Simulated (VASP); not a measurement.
Wanted: the native input for a VASP 6.6.1 run.

```yaml
Task: single point
Functional: LDA
Potentials_or_basis: VASP PAW LDA potentials, release 64 (Ga_d, P)
Cutoff: 500 eV
k_mesh: 10 × 10 × 10
Occupations: gaussian, width 0.02 eV
Spin: no spin polarisation
Dipole_correction: no
Further_INCAR_settings: ALGO = Normal; EDIFF = 1e-06; NBANDS = 16
```

The structure of GaP lies in POSCAR:

```
GaP
1.0
    0.0000000000      2.6957062699      2.6957062699
    2.6957062699      0.0000000000      2.6957062699
    2.6957062699      2.6957062699      0.0000000000
Ga P
1 1
Direct
    0.0000000000      0.0000000000      0.0000000000
    0.2500000000      0.2500000000      0.2500000000
```

One way to write it, as run:

INCAR

```
PREC = Accurate ; ENCUT = 500
EDIFF = 1E-6 ; ISMEAR = 0
SIGMA = 0.02 ; LREAL = False
LASPH = True ; NELM = 120
ALGO = Normal ; ISIF = 2
LWAVE = False ; LCHARG = False
GGA = CA ; NBANDS = 16
GGA_COMPAT = False
```

KPOINTS

```
regular mesh
0
Gamma
  10 10 10
```

Potentials or basis: VASP PAW LDA potentials, release 64 (Ga_d, P).

Launch:

```sh
$ cat potpaw_LDA.64/Ga_d/POTCAR potpaw_LDA.64/P/POTCAR > POTCAR
$ mpirun -np 1 vasp_std > vasp.out
```

Results of the run:

| Item | Value |
| --- | --- |
| Pressure | 0.1 GPa |
| Band gap on the k mesh | 1.40 eV (least direct gap 1.91 eV) |

Run time: 21 s on 1 thread of Intel Xeon 8481C, with other jobs on the host, peak memory 0.15 GiB.
